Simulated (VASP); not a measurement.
Mg2SO, 4 atoms in the cell. Symmetry: P3m1, No. 156, trigonal system. The conventional cell has a = 3.627 Å, b = 3.627 Å, c = 5.923 Å, α = 90.00°, β = 90.00°, γ = 120.00°. Within 2.6 Å of O (site symmetry 3m) lie 4 Mg at 1.95 to 2.15 Å. Within 3.1 Å of S (site symmetry 3m) lie 4 Mg at 2.33 to 2.45 Å. Within 2.6 Å of Mg (site symmetry 3m) lie 1 O at 1.95 Å and 3 S at 2.33 Å. Within 2.8 Å of Mg (site symmetry 3m) lie 3 O at 2.15 Å and 1 S at 2.45 Å. 

```yaml
Program: VASP 6.6.1
Task: G0W0 quasiparticle levels
Functional: PBE
Potentials_or_basis: VASP PAW PBE potentials, release 64 (O_GW, S_GW, Mg_GW)
Cutoff: 500 eV
k_mesh: 6 × 6 × 2
Occupations: gaussian, width 0.01 eV
Spin: no spin polarisation
Dipole_correction: no
GW_scheme: G0W0
GW_iterations: 1
Cutoff_of_the_response_function: 200
Frequency_points: 48
Empty_bands: 466
Further_INCAR_settings: ALGO = EVGW0; EDIFF = 1e-08; NBANDS = 474
```

Potentials or basis: VASP PAW PBE potentials, release 64 (O_GW, S_GW, Mg_GW).

Command:

```console
$ cat potpaw_PBE.64/O_GW/POTCAR potpaw_PBE.64/S_GW/POTCAR potpaw_PBE.64/Mg_GW/POTCAR > POTCAR
$ cp INCAR.step1 INCAR
$ mpirun -np 1 vasp_std > vasp.out
$ cp INCAR.step2 INCAR
$ mpirun -np 1 vasp_std > vasp.out
$ cp INCAR.step3 INCAR
$ mpirun -np 1 vasp_std > vasp.out
```

Hardware: 1 thread of Intel Xeon 8259CL, on a shared host.

Task: Estimate the wall time of this run.

Result: Wall time 76 min on 1 thread of Intel Xeon 8259CL, on a shared host, peak memory 1.6 GiB. Counts: k points 14.
